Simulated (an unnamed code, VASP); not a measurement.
One calculation of Al32Ga, two programs

```
Al Ga
1.0
     8.10000    0.00000    0.00000
     0.00000    8.10000    0.00000
     0.00000    0.00000    8.10000
Al Ga
32 1
Direct
  0.49689 0.99671 0.00416
  0.74646 0.24629 0.00739
  0.74645 0.99984 0.25362
  0.99597 0.99655 0.00411
  0.24644 0.24618 0.01614
  0.49675 0.49576 0.00412
  0.74638 0.74623 0.01614
  0.24642 0.00877 0.25368
  0.50003 0.24626 0.25363
  0.74646 0.49250 0.25360
  0.49695 0.99676 0.50312
  0.74644 0.24627 0.50004
  0.74639 0.00877 0.75367
  0.99602 0.49584 0.00405
  0.24656 0.74638 0.05552
  0.99269 0.24628 0.25361
  0.24644 0.48375 0.25371
  0.50895 0.74621 0.25368
  0.99592 0.99671 0.50318
  0.24642 0.24621 0.49112
  0.49689 0.49573 0.50318
  0.74639 0.74621 0.49112
  0.24648 0.04758 0.75360
  0.50895 0.24620 0.75367
  0.74637 0.48375 0.75365
  0.98393 0.74624 0.25370
  0.99596 0.49577 0.50333
  0.24648 0.74629 0.45231
  0.98393 0.24618 0.75364
  0.24656 0.44436 0.75351
  0.54777 0.74629 0.75359
  0.94455 0.74638 0.75351
  0.24605 0.74585 0.75403
```

Alike in both runs: functional LDA; k mesh 3 × 3 × 3; occupations fermi-dirac, width 0.05 eV; no spin polarisation.

The unnamed code relaxed the structure, and its values are those at the end. VASP's run is a single point on that final structure, the one shown.

```csv
,VASP,unnamed code
version,VASP 6.6.1,unnamed code
potentials or method,"VASP PAW LDA potentials, release 64 (Al, Ga_d)","scalar-relativistic, plane waves, PAW"
plane-wave cutoff (eV),400,420
valence electrons in the cell,109,109
```

```csv
,VASP,unnamed code,unnamed code less VASP
rms of the force components (eV/Å),0.004,0.004,0.0000
```

The unnamed code warns that its potentials were made for another functional, while VASP's fit it. LDA's correlation is that of Perdew and Zunger in VASP and of Perdew and Wang (1992) in the unnamed code.

Run times:

- unnamed code: 167 s of wall time on 4 threads of an Arm Neoverse V2, started by `dft run input.yaml --threads 4 --pin off --max-ram 10240MiB --backend cpu --events-out ev --progress --plain --runs-dir out`.

Each run was timed once on a host shared with other jobs, which can slow it. The unnamed code's time covers its whole relaxation, of 16 steps. The unnamed code was a development build.
